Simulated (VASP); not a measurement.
# BAs (F-43m) in VASP: single point with PBE

Aim: the single point of BAs with PBE.

Everything below comes from runs of VASP 6.6.1. Logs are shortened: lines on timing, memory, paths and dates and some standing lists are left out, and cuts for length are marked.

## (1) The cell of the first run

Symmetry: F-43m, No. 216, cubic system. Conventional cell: a = 4.809 Å, b = 4.809 Å, c = 4.809 Å, α = 90.00°, β = 90.00°, γ = 90.00°. B (site symmetry -43m) has 4 As at 2.08 Å within 2.8 Å. Within 2.8 Å of As (site symmetry -43m) lie 4 B at 2.08 Å.

## (2) Single point, PBE

INCAR reads:

```
SYSTEM = BAs
PREC = Accurate
ENCUT = 500
EDIFF = 1E-6
ISMEAR = 0
SIGMA = 0.1
LREAL = .FALSE.
LASPH = .TRUE.
NELM = 120
ALGO = Normal
ISIF = 2
LWAVE = .FALSE.
LCHARG = .FALSE.
GGA = PE
NBANDS = 16
GGA_COMPAT = .FALSE.
```

KPOINTS reads:

```
regular mesh
0
G
  6 4 6
  0 0 0
```

POSCAR reads:

```
BAs
1.0
    3.4005398729      0.0000000000      0.0000000000
    0.0000000000      4.8090896735      0.0000000000
    0.0000000000      0.0000000000      3.4005398729
B As
2 2
Direct
    0.0000000000      0.0000000000      0.0000000000
    0.5000000000      0.5000000000      0.4999853000
    0.5000000000      0.2500000000      0.0000000000
    0.0000000000      0.7500000000      0.4999853000
```

Potentials or basis: VASP PAW PBE potentials, release 64 (B, As).

On the command line:

```sh
> cat potpaw_PBE.64/B/POTCAR potpaw_PBE.64/As/POTCAR > POTCAR
> mpirun -np 1 vasp_std > vasp.out
```

OUTCAR:

```text
SYSTEM = BAs
   PREC = Accurate
   ENCUT = 500
   EDIFF = 1E-6
   ISMEAR = 0
   LREAL = .FALSE.
   LASPH = .TRUE.
   NELM = 120
   ISIF = 2
   GGA = PE

 ion  position               nearest neighbor table
   1  0.000  0.000  0.000-   4 2.08   3 2.08   3 2.08   4 2.08
   2  0.500  0.500  0.500-   3 2.08   4 2.08   4 2.08   3 2.08
   3  0.500  0.250  0.000-   2 2.08   1 2.08   1 2.08   2 2.08
   4  0.000  0.750  0.500-   1 2.08   2 2.08   2 2.08   1 2.08

  LATTYP: Found a simple tetragonal cell.
 ALAT       =     3.4005398729
 C/A-ratio  =     1.4142135817

  Lattice vectors:

 A1 = (  -3.4005398729,   0.0000000000,   0.0000000000)
 A2 = (   0.0000000000,   0.0000000000,   3.4005398729)
 A3 = (   0.0000000000,   4.8090896735,   0.0000000000)

Analysis of symmetry for initial positions (statically):
=====================================================================
 Subroutine PRICEL returns:
 Original cell was already a primitive cell.

 Routine SETGRP: Setting up the symmetry group for a
 simple tetragonal supercell.

 Subroutine GETGRP returns: Found  4 space group operations
 (whereof  2 operations were pure point group operations)
 out of a pool of 16 trial point group operations.

The static configuration has the point symmetry C_1h.
 The point group associated with its full space group is C_2v.

Analysis of symmetry for dynamics (positions and initial velocities):
=====================================================================
 Subroutine PRICEL returns:
 Original cell was already a primitive cell.

 Routine SETGRP: Setting up the symmetry group for a
 simple tetragonal supercell.

 Subroutine GETGRP returns: Found  4 space group operations
 (whereof  2 operations were pure point group operations)
 out of a pool of 16 trial point group operations.

The dynamic configuration has the point symmetry C_1h.
 The point group associated with its full space group is C_2v.

 Subroutine INISYM returns: Found  4 space group operations
 (whereof  2 operations are pure point group operations),
 and found     1 'primitive' translations

----------------------------------------------------------------------------------------

                                     Primitive cell

  volume of cell :      55.6107

  direct lattice vectors                    reciprocal lattice vectors
     3.400539873  0.000000000  0.000000000     0.294070953  0.000000000  0.000000000
     0.000000000  4.809089673  0.000000000     0.000000000  0.207939562  0.000000000
     0.000000000  0.000000000  3.400539873     0.000000000  0.000000000  0.294070953

  length of vectors
     3.400539873  4.809089673  3.400539873     0.294070953  0.207939562  0.294070953

  position of ions in fractional coordinates (direct lattice)
     0.000000000  0.000000000  0.000000000
     0.500000000  0.500000000  0.499985300
     0.500000000  0.250000000  0.000000000
     0.000000000  0.750000000  0.499985300

  ion indices of the primitive-cell ions
   primitive index   ion index
                 1           1
                 2           2
                 3           3
                 4           4

----------------------------------------------------------------------------------------

 KPOINTS: regular mesh

Automatic generation of k-mesh.
 Grid dimensions read from file:
 generate k-points for:    6    4    6

 Generating k-lattice:

  Cartesian coordinates                     Fractional coordinates (reciprocal lattice)
     0.049011825  0.000000000  0.000000000     0.166666667  0.000000000  0.000000000
     0.000000000  0.051984890  0.000000000     0.000000000  0.250000000  0.000000000
     0.000000000  0.000000000  0.049011825     0.000000000  0.000000000  0.166666667

  Length of vectors
     0.049011825  0.051984890  0.049011825

  Shift w.r.t. Gamma in fractional coordinates (k-lattice)
     0.000000000  0.000000000  0.000000000

 Subroutine IBZKPT returns following result:
 ===========================================

 Found     48 irreducible k-points:

 Following reciprocal coordinates:
            Coordinates               Weight
  0.000000  0.000000  0.000000      1.000000
  0.166667  0.000000  0.000000      2.000000
  0.000000  0.000000 -0.166667      2.000000
  0.333333  0.000000  0.000000      2.000000
  0.000000  0.000000 -0.333333      2.000000
  0.500000  0.000000  0.000000      1.000000
[... 16 lines left out ...]
  0.333333  0.000000  0.166667      4.000000
  0.166667  0.000000 -0.333333      4.000000
 [... further k-points ...]
   k-points           NKPTS =     48   k-points in BZ     NKDIM =     48   number of bands    NBANDS=     16
   number of dos      NEDOS =    301   number of ions     NIONS =      4
   total plane-waves  NPLWV =  28224
   dimension x,y,z NGX =    28 NGY =   36 NGZ =   28
   dimension x,y,z NGXF=    56 NGYF=   72 NGZF=   56
   ions per type =               2   2
   NGX,Y,Z   is equivalent  to a cutoff of  13.69, 12.44, 13.69 a.u.
   NGXF,Y,Z  is equivalent  to a cutoff of  27.38, 24.89, 27.38 a.u.
 SYSTEM =  BAs
   PREC   = accura    normal or accurate (medium, high low for compatibility)
   ISTART =      0    job   : 0-new  1-cont  2-samecut
   ICHARG =      2    charge: 1-file 2-atom 10-const
   ISPIN  =      1    spin polarized calculation?
   LNONCOLLINEAR =      F non collinear calculations
   LSORBIT =      F    spin-orbit coupling
   LASPH  =      T    aspherical Exc in radial PAW
   ENCUT  =  500.0 eV  36.75 Ry    6.06 a.u.   6.20  8.77  6.20*2*pi/ulx,y,z
   NELM   =    120;   NELMIN=  2; NELMDL= -5     # of ELM steps
   EDIFF  = 0.1E-05   stopping-criterion for ELM
   LREAL  =      F    real-space projection
   EDIFFG = 0.1E-04   stopping-criterion for IOM
   NSW    =      0    number of steps for IOM
   IBRION =     -1    ionic relax: 0-MD 1-quasi-New 2-CG
   NFREE  =      0    steps in history (QN), initial steepest desc. (CG)
   ISIF   =      2    stress and relaxation
   ISYM   =      2    0-nonsym 1-usesym 2-fastsym
   POTIM  = 0.5000    time-step for ionic-motion
   TEBEG  =    0.0;   TEEND  =   0.0 temperature during run
   PSTRESS=    0.0 pullay stress
   NELECT =      16.0000    total number of electrons
   NUPDOWN=      -1.0000    fix difference up-down
   EMIN   =  10.00;   EMAX   =-10.00  energy-range for DOS
   EFERMI =   0.00;   METHOD = LEGACY
   ISMEAR =     0;   SIGMA  =   0.10  broadening in eV -4-tet -1-fermi 0-gaus
   EFERMI_NEDOS =   21; number of points for ismear=-14 and -15
   IALGO  =     38    algorithm
   IMIX   =      4    mixing-type and parameters
     AMIX     =   0.40;   BMIX     =  1.00
     AMIX_MAG =   1.60;   BMIX_MAG =  1.00
  volume/ion in A,a.u.               =      13.90        93.82
  Fermi-wavevector in a.u.,A,eV,Ry     =   1.080758  2.042337 15.892132  1.168039
  Thomas-Fermi vector in A             =   2.216758
   LORBIT       =      0    0 simple, 1 ext, 2 COOP (PROOUT), +10 PAW based schemes
   GGA     = PE    functional components
   LHFCALC =     F    Hartree Fock is set to
   AEXX    =    0.0000 exact exchange contribution
   IVDW    =     0    specifies the selected vdW correction
   LEPSILON=     F    determine dielectric tensor
   LRPA    =     F    only Hartree local field effects (RPA)
 non-spin polarized calculation
 Gauss-broadening in eV      SIGMA  =   0.10
  energy-cutoff  :      500.00
  volume of cell :       55.61
 maximum number of plane-waves:      1436
 NGX is ok and might be reduce to    28

 number of electron      16.0000001 magnetization

 Free energy of the ion-electron system (eV)
  ---------------------------------------------------
  ext. energy  EPLUGINS =         0.00000000
  ---------------------------------------------------
  free energy    TOTEN  =       -22.81334277 eV

  energy without entropy =      -22.81334277  energy(sigma->0) =      -22.81334277

 E-fermi :   6.4042     XC(G=0): -10.4964

 val. band max:        5.9087315367   @ k =   0.0000   0.0000   0.0000
 cond. band min:       7.1160761314   @ k =   0.0000   0.2500   0.0000
 fundamental gap:      1.2073445948
 Fermi energy:         6.4042040985

 k-point     1 :       0.0000    0.0000    0.0000
  band No.  band energies     occupation
      1      -9.3116      2.00000
      2      -5.2268      2.00000
      3      -2.5107      2.00000
      4       1.9114      2.00000
      5       1.9114      2.00000
      6       5.9084      2.00000
[... 8 lines left out ...]
     15      15.3943      0.00000
     16      17.0842      0.00000

 k-point     2 :       0.1667    0.0000    0.0000
  band No.  band energies     occupation
      1      -9.0139      2.00000
      2      -5.1904      2.00000
      3      -2.3330      2.00000
      4       0.6953      2.00000
      5       2.1745      2.00000
      6       4.0134      2.00000
[... 8 lines left out ...]
     15      15.9974      0.00000
     16      16.1840      0.00000

 k-point     3 :       0.0000    0.0000   -0.1667
  band No.  band energies     occupation
      1      -9.0139      2.00000
      2      -5.1904      2.00000
      3      -2.3330      2.00000
      4       0.6953      2.00000
      5       2.1745      2.00000
      6       4.0134      2.00000
[... 8 lines left out ...]
     15      15.9974      0.00000
     16      16.1840      0.00000

 k-point     4 :       0.3333    0.0000    0.0000
  band No.  band energies     occupation
      1      -8.1483      2.00000
      2      -5.5869      2.00000
      3      -1.8630      2.00000
      4      -0.0364      2.00000
      5       1.4035      2.00000
      6       2.6869      2.00000
[... 8 lines left out ...]
     15      13.9237      0.00000
     16      15.0911      0.00000

 k-point     5 :       0.0000    0.0000   -0.3333
  band No.  band energies     occupation
      1      -8.1483      2.00000
      2      -5.5869      2.00000
      3      -1.8630      2.00000
      4      -0.0364      2.00000
      5       1.4035      2.00000
      6       2.6869      2.00000
[... 8 lines left out ...]
     15      13.9237      0.00000
     16      15.0911      0.00000

 k-point     6 :       0.5000    0.0000    0.0000
  band No.  band energies     occupation
      1      -6.8460      2.00000
      2      -6.8460      2.00000
      3      -0.6652      2.00000
      4      -0.6652      2.00000
      5       0.9207      2.00000
      6       0.9207      2.00000
[... 8 lines left out ...]
     15      13.1803      0.00000
     16      13.1803      0.00000
[... 267 lines left out ...]
 k-point    21 :       0.0000    0.5000    0.5000
  band No.  band energies     occupation
      1      -6.5124      2.00000
      2      -6.5124      2.00000
      3      -2.7353      2.00000
      4      -2.7353      2.00000
      5       4.1210      2.00000
      6       4.1210      2.00000
[... 8 lines left out ...]
     15      14.7324      0.00000
     16      14.7324      0.00000

 k-point    22 :       0.1667    0.0000    0.1667
  band No.  band energies     occupation
      1      -8.7173      2.00000
      2      -5.1149      2.00000
      3      -2.2004      2.00000
      4       0.8656      2.00000
      5       1.0594      2.00000
      6       3.6134      2.00000
[... 8 lines left out ...]
     15      14.4267      0.00000
     16      14.6742      0.00000

 k-point    23 :       0.3333    0.0000    0.1667
  band No.  band energies     occupation
      1      -7.8566      2.00000
      2      -5.3866      2.00000
      3      -1.8851      2.00000
      4       0.2225      2.00000
      5       1.2369      2.00000
      6       1.7265      2.00000
[... 8 lines left out ...]
     15      13.0971      0.00000
     16      14.1925      0.00000

 k-point    24 :       0.1667    0.0000   -0.3333
  band No.  band energies     occupation
      1      -7.8566      2.00000
      2      -5.3866      2.00000
      3      -1.8851      2.00000
      4       0.2225      2.00000
      5       1.2369      2.00000
      6       1.7265      2.00000
[... 8 lines left out ...]
     15      13.0971      0.00000
     16      14.1925      0.00000

 [... further k-points ...]

------------------------ aborting loop because EDIFF is reached ----------------------------------------

  FORCE on cell =-STRESS in cart. coord.  units (eV):
  Direction    XX          YY          ZZ          XY          YZ          ZX
  --------------------------------------------------------------------------------------
  -------------------------------------------------------------------------------------
  Total        0.2508731      0.1603305      0.2508714      0.0000000      0.0000000      0.0000000
  in kB        7.2277986      4.6192151      7.2277498      0.0000000      0.0000000      0.0000000
  external PRESSURE =       6.3582545 kB  Pullay stress =       0.0000000 kB

 VOLUME and BASIS-vectors are now :
 -----------------------------------------------------------------------------
  energy-cutoff  :      500.00
  volume of cell :       55.61
      direct lattice vectors                 reciprocal lattice vectors
     3.400539873  0.000000000  0.000000000     0.294070953  0.000000000  0.000000000
     0.000000000  4.809089673  0.000000000     0.000000000  0.207939562  0.000000000
     0.000000000  0.000000000  3.400539873     0.000000000  0.000000000  0.294070953

 POSITION                                       TOTAL-FORCE (eV/Angst)
 -----------------------------------------------------------------------------------
      0.00000      0.00000      0.00000         0.000000     -0.000000     -0.000589
      1.70027      2.40454      1.70022         0.000000     -0.000000      0.000589
      1.70027      1.20227      0.00000         0.000000      0.000000     -0.000659
      0.00000      3.60682      1.70022         0.000000      0.000000      0.000659
 -----------------------------------------------------------------------------------
    total drift:                                0.000000     -0.000000     -0.000000

  FREE ENERGIE OF THE ION-ELECTRON SYSTEM (eV)
  ---------------------------------------------------
  free  energy   TOTEN  =       -22.8133427681 eV

  energy  without entropy=      -22.8133427681  energy(sigma->0) =      -22.81334277
```

It took 36 s on 1 thread of Intel Xeon 8481C, shared host; peak memory 0.19 GiB.

Results:

```yaml
Free_energy: -22.8133 eV
Pressure: 0.6 GPa
Band_gap_on_the_k_mesh: 1.21 eV
```

Levels at points of the mesh, in eV from the valence-band top:
| k point | band 5 | band 6 | band 7 | band 8 | band 9 | band 10 | band 11 | band 12 |
| --- | --- | --- | --- | --- | --- | --- | --- | --- |
| (0.00, 0.00, 0.00) | -4.00 | 0.00 | 0.00 | 0.00 | 1.45 | 1.46 | 3.25 | 3.25 |
| (0.50, 0.00, 0.00) | -4.99 | -4.99 | -1.93 | -1.93 | 3.47 | 3.47 | 6.04 | 6.04 |
| (0.00, 0.00, 0.50) | -4.99 | -4.99 | -1.93 | -1.93 | 3.47 | 3.47 | 6.04 | 6.04 |
| (0.00, 0.50, 0.00) | -2.65 | -2.65 | -2.65 | -2.65 | 1.66 | 1.66 | 4.48 | 4.48 |
| (0.50, 0.50, 0.00) | -1.79 | -1.79 | -1.79 | -1.79 | 2.58 | 2.58 | 4.76 | 4.76 |
| (0.00, 0.50, 0.50) | -1.79 | -1.79 | -1.79 | -1.79 | 2.58 | 2.58 | 4.76 | 4.76 |
| (0.50, 0.00, 0.50) | -4.00 | -4.00 | -4.00 | -4.00 | 1.45 | 1.45 | 1.46 | 1.46 |
| (0.50, 0.50, 0.50) | -5.37 | -5.37 | -5.08 | -5.08 | 5.24 | 5.24 | 5.83 | 5.83 |

A k mesh can miss the band edges.
